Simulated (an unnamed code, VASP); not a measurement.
## Bi2Se3 in VASP and in the unnamed code

```xyz
5
Lattice="2.1220 1.2252 9.7782 -2.1220 1.2252 9.7782 0.0000 -2.4503 9.7782" Properties=species:S:1:pos:R:3 pbc="T T T"
Bi    0.0000    0.0000   11.7574
Bi    0.0000    0.0000   17.5774
Se    0.0000    0.0000    0.0000
Se    0.0000    0.0000    6.2102
Se    0.0000    0.0000   23.1246
```

Alike in both runs: task single point; functional PBE; dispersion D3(BJ); k mesh 5 × 5 × 5; no spin polarisation.

```csv
,VASP,unnamed code
version,VASP 6.6.1,unnamed code
potentials or method,"VASP PAW PBE potentials, release 64 (Bi_d, Se), cutoff 520 eV",plane waves
occupations,"gaussian, width 0.01 eV",fixed
valence electrons in the cell,48,78
```

```tsv
	VASP	unnamed code	unnamed code less VASP
pressure (GPa)	-3.8	-3.7	0.00
```

VASP's potentials hold 48 valence electrons a cell and the unnamed code's 78, so a difference there can come from the potentials and not from the codes. The unnamed code's warnings: stress scf threshold loose.

Spin-orbit coupling is off throughout.
